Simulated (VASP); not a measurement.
# Ge (Fd-3m) in VASP: vibrations by perturbation theory with PBE

Aim: the vibrations by perturbation theory of Ge with PBE.

Everything below comes from runs of VASP 6.6.1. Logs are shortened: lines on timing, memory, paths and dates and some standing lists are left out, and cuts for length are marked.

## 1. The cell of the first run

Symmetry: Fd-3m, No. 227, cubic system. Conventional cell: a = 5.764 Å, b = 5.764 Å, c = 5.764 Å, α = 90.00°, β = 90.00°, γ = 90.00°. Within 3.3 Å of Ge (site symmetry -43m) lie 4 Ge at 2.50 Å.

## 2. Vibrations by perturbation theory, PBE

INCAR reads:

```
SYSTEM = Ge
PREC     = Accurate       ! precision mode
ENCUT    = 500            ! plane-wave cutoff, eV
EDIFF    = 1E-8           ! SCF threshold, eV
ISMEAR   = -1             ! smearing method
SIGMA    = 0.15           ! smearing width, eV
LREAL    = .FALSE.        ! projectors in reciprocal space
LASPH    = .TRUE.         ! aspherical terms in the spheres
NELM     = 120            ! most SCF steps
ALGO     = Normal         ! electronic algorithm
ISIF     = 2              ! what is computed and relaxed
LWAVE    = .FALSE.        ! write WAVECAR
LCHARG   = .FALSE.        ! write CHGCAR
GGA      = PE             ! functional
NBANDS   = 21             ! bands
IBRION   = 8              ! ionic algorithm
NSW      = 1              ! ionic steps
GGA_COMPAT= .FALSE.
```

KPOINTS reads:

```
Automatic mesh
0
G
  14 14 14
  0 0 0
```

POSCAR reads:

```
Ge
1.0
    0.0000000000      2.8818280690      2.8818280690
    2.8818280690      0.0000000000      2.8818280690
    2.8818280690      2.8818280690      0.0000000000
Ge
2
Direct
    0.0000000000      0.0000000000      0.0000000000
    0.2500000000      0.2500000000      0.2500000000
```

Potentials or basis: VASP PAW PBE potentials, release 64 (Ge_d).

Started as:

```console
cat potpaw_PBE.64/Ge_d/POTCAR > POTCAR
mpirun -np 1 vasp_std > vasp.out
```

OUTCAR:

```text
SYSTEM = Ge
   PREC = Accurate
   ENCUT = 500
   EDIFF = 1E-8
   ISMEAR = -1
   LREAL = .FALSE.
   LASPH = .TRUE.
   NELM = 120
   ISIF = 2
   GGA = PE
   IBRION = 8
   NSW = 1

 ion  position               nearest neighbor table
   1  0.000  0.000  0.000-   2 2.50   2 2.50   2 2.50   2 2.50
   2  0.250  0.250  0.250-   1 2.50   1 2.50   1 2.50   1 2.50

  LATTYP: Found a face centered cubic cell.
 ALAT       =     5.7636561380

  Lattice vectors:

 A1 = (   0.0000000000,   2.8818280690,   2.8818280690)
 A2 = (   2.8818280690,   0.0000000000,   2.8818280690)
 A3 = (   2.8818280690,   2.8818280690,   0.0000000000)

Analysis of symmetry for initial positions (statically):
=====================================================================
 Subroutine PRICEL returns:
 Original cell was already a primitive cell.

 Routine SETGRP: Setting up the symmetry group for a
 face centered cubic supercell.

 Subroutine GETGRP returns: Found 48 space group operations
 (whereof 24 operations were pure point group operations)
 out of a pool of 48 trial point group operations.

The static configuration has the point symmetry T_d .
 The point group associated with its full space group is O_h .

Analysis of symmetry for dynamics (positions and initial velocities):
=====================================================================
 Subroutine PRICEL returns:
 Original cell was already a primitive cell.

 Routine SETGRP: Setting up the symmetry group for a
 face centered cubic supercell.

 Subroutine GETGRP returns: Found 48 space group operations
 (whereof 24 operations were pure point group operations)
 out of a pool of 48 trial point group operations.

The dynamic configuration has the point symmetry T_d .
 The point group associated with its full space group is O_h .

 Subroutine INISYM returns: Found 48 space group operations
 (whereof 24 operations are pure point group operations),
 and found     1 'primitive' translations

----------------------------------------------------------------------------------------

                                     Primitive cell

  volume of cell :      47.8668

  direct lattice vectors                    reciprocal lattice vectors
     0.000000000  2.881828069  2.881828069    -0.173500982  0.173500982  0.173500982
     2.881828069  0.000000000  2.881828069     0.173500982 -0.173500982  0.173500982
     2.881828069  2.881828069  0.000000000     0.173500982  0.173500982 -0.173500982

  length of vectors
     4.075520340  4.075520340  4.075520340     0.300512516  0.300512516  0.300512516

  position of ions in fractional coordinates (direct lattice)
     0.000000000  0.000000000  0.000000000
     0.250000000  0.250000000  0.250000000

  ion indices of the primitive-cell ions
   primitive index   ion index
                 1           1
                 2           2

----------------------------------------------------------------------------------------

 KPOINTS: Automatic mesh

Automatic generation of k-mesh.
 Grid dimensions read from file:
 generate k-points for:   14   14   14

 Generating k-lattice:

  Cartesian coordinates                     Fractional coordinates (reciprocal lattice)
    -0.012392927  0.012392927  0.012392927     0.071428571  0.000000000  0.000000000
     0.012392927 -0.012392927  0.012392927     0.000000000  0.071428571  0.000000000
[... 69 lines left out ...]
   NELECT =      28.0000    total number of electrons
   NUPDOWN=      -1.0000    fix difference up-down
   EMIN   =  10.00;   EMAX   =-10.00  energy-range for DOS
   EFERMI =   0.00;   METHOD = LEGACY
   ISMEAR =    -1;   SIGMA  =   0.15  broadening in eV -4-tet -1-fermi 0-gaus
   EFERMI_NEDOS =   21; number of points for ismear=-14 and -15
   IALGO  =     38    algorithm
   IMIX   =      4    mixing-type and parameters
     AMIX     =   0.40;   BMIX     =  1.00
     AMIX_MAG =   1.60;   BMIX_MAG =  1.00
  volume/ion in A,a.u.               =      23.93       161.51
  Fermi-wavevector in a.u.,A,eV,Ry     =   1.369145  2.587309 25.504910  1.874558
  Thomas-Fermi vector in A             =   2.495046
   LORBIT       =      0    0 simple, 1 ext, 2 COOP (PROOUT), +10 PAW based schemes
   GGA     = PE    functional components
   LHFCALC =     F    Hartree Fock is set to
   AEXX    =    0.0000 exact exchange contribution
   IVDW    =     0    specifies the selected vdW correction
   LEPSILON=     F    determine dielectric tensor
   LRPA    =     F    only Hartree local field effects (RPA)
 non-spin polarized calculation
  energy-cutoff  :      500.00
  volume of cell :       47.87
 maximum number of plane-waves:      1243
 NGX is ok and might be reduce to    30

--------------------------------------- Ionic step        1  -------------------------------------------

 number of electron      27.9999978 magnetization

 Free energy of the ion-electron system (eV)
  ---------------------------------------------------
  ext. energy  EPLUGINS =         0.00000000
  ---------------------------------------------------
  free energy    TOTEN  =        -9.03973379 eV

  energy without entropy =       -9.03138361  energy(sigma->0) =       -9.03555870

 E-fermi :   4.5194     XC(G=0):  -9.6654

 val. band max:        4.4845596696   @ k =   0.5000   0.0000   0.0000
 cond. band min:       4.5259642071   @ k =   0.4286   0.0000   0.0000
 fundamental gap:      0.0414045375
 Fermi energy:         4.5194441016

 k-point     1 :       0.0000    0.0000    0.0000
  band No.  band energies     occupation
      1     -20.2813      2.00000
      2     -20.2813      2.00000
      3     -20.2813      2.00000
      4     -20.2492      2.00000
      5     -20.2492      2.00000
      6     -20.0669      2.00000
[... 565 lines left out ...]
     20      13.5788      0.00000
     21      14.1095      0.00000

 [... further k-points ...]

------------------------ aborting loop because EDIFF is reached ----------------------------------------

  FORCE on cell =-STRESS in cart. coord.  units (eV):
  Direction    XX          YY          ZZ          XY          YZ          ZX
  --------------------------------------------------------------------------------------
  -------------------------------------------------------------------------------------
  Total       -0.0296051     -0.0296051     -0.0296051      0.0000000      0.0000000     -0.0000000
  in kB       -0.9909287     -0.9909287     -0.9909287      0.0000000      0.0000000     -0.0000000
  external PRESSURE =      -0.9909287 kB  Pullay stress =       0.0000000 kB

 VOLUME and BASIS-vectors are now :
 -----------------------------------------------------------------------------
  energy-cutoff  :      500.00
  volume of cell :       47.87
      direct lattice vectors                 reciprocal lattice vectors
     0.000000000  2.881828069  2.881828069    -0.173500982  0.173500982  0.173500982
     2.881828069  0.000000000  2.881828069     0.173500982 -0.173500982  0.173500982
     2.881828069  2.881828069  0.000000000     0.173500982  0.173500982 -0.173500982

 POSITION                                       TOTAL-FORCE (eV/Angst)
 -----------------------------------------------------------------------------------
      0.00000      0.00000      0.00000        -0.000000     -0.000000     -0.000000
      1.44091      1.44091      1.44091         0.000000      0.000000      0.000000
 -----------------------------------------------------------------------------------
    total drift:                                0.000000      0.000000      0.000000

  FREE ENERGIE OF THE ION-ELECTRON SYSTEM (eV)
  ---------------------------------------------------
  free  energy   TOTEN  =        -9.0397337921 eV

  energy  without entropy=       -9.0313836097  energy(sigma->0) =       -9.03555870

[... ionic steps 2 to 3 ...]

--------------------------------------- Ionic step        4  -------------------------------------------

 Free energy of the ion-electron system (eV)
  ---------------------------------------------------
  ---------------------------------------------------
  free energy    TOTEN  =        -0.19371409 eV

  energy without entropy =       -0.19371409

------------------------ aborting loop because EDIFF is reached ----------------------------------------

 INTERNAL STRAIN TENSOR  FOR ION    1  DIRECTION 1   (eV/Angst):
 -----------------------------------------------------------------------------
    -0.00508  0.00000  0.00000
     0.00000  0.00341  7.09892
     0.00000  7.09892  0.00341

 INTERNAL STRAIN TENSOR FOR ION    2 for displacements in x,y,z  (eV/Angst):
          X           Y           Z          XY          YZ          ZX
  --------------------------------------------------------------------------------
  x    -0.00000    -0.00000    -0.00000     0.00000    -7.09892     0.00000
  y    -0.00000     0.00000    -0.00000     0.00000     0.00000    -7.09892
  z    -0.00000    -0.00000    -0.00000    -7.09892     0.00000     0.00000

 SECOND DERIVATIVES (NOT SYMMETRIZED)
 ------------------------------------
               1X          1Y          1Z          2X          2Y          2Z
  1X    -9.838616    0.000000    0.000000    9.838616    0.000000    0.000000
  1Y     0.000000   -9.838616    0.000000    0.000000    9.838616    0.000000
  1Z     0.000000    0.000000   -9.838616    0.000000    0.000000    9.838616
  2X     9.838616    0.000000    0.000000   -9.838616    0.000000    0.000000
  2Y     0.000000    9.838616    0.000000    0.000000   -9.838616    0.000000
  2Z     0.000000    0.000000    9.838616    0.000000    0.000000   -9.838616

 Eigenvectors and eigenvalues of the dynamical matrix
 ----------------------------------------------------

   1 f  =    8.138315 THz    51.134543 2PiTHz  271.464979 cm-1    33.657353 meV
             X         Y         Z           dx          dy          dz
      0.000000  0.000000  0.000000     0.000000   -0.707107    0.000000
      1.440914  1.440914  1.440914     0.000000    0.707107    0.000000
[... 21 lines left out ...]
   6 f  =    0.000000 THz     0.000000 2PiTHz    0.000000 cm-1     0.000000 meV
             X         Y         Z           dx          dy          dz
      0.000000  0.000000  0.000000     0.000000    0.000000    0.707107
      1.440914  1.440914  1.440914     0.000000    0.000000    0.707107

--------------------------------------------------------------------------------------------------------

 ELASTIC MODULI CONTR FROM IONIC RELAXATION (kBar)
 Direction    XX          YY          ZZ          XY          YZ          ZX
 --------------------------------------------------------------------------------
 XX          -0.0000     -0.0000     -0.0000     -0.0000     -0.0000     -0.0000
 YY          -0.0000     -0.0000     -0.0000     -0.0000     -0.0000      0.0000
 ZZ          -0.0000     -0.0000     -0.0000     -0.0000     -0.0000     -0.0000
 XY          -0.0000     -0.0000     -0.0000   -171.4458      0.0000      0.0000
 YZ          -0.0000     -0.0000     -0.0000      0.0000   -171.4458      0.0000
 ZX          -0.0000      0.0000     -0.0000      0.0000      0.0000   -171.4458
 --------------------------------------------------------------------------------
```

It took 15 min on 1 thread of Oxide Virtual Turin-like, shared host; peak memory 0.75 GiB.

Results:

```
Highest phonon frequency at Γ : 271 cm⁻¹
```

Phonon frequencies in cm⁻¹ (negative: imaginary):
```
              q point        frequencies
(0.000, 0.000, 0.000)  0 0 0 271 271 271
```
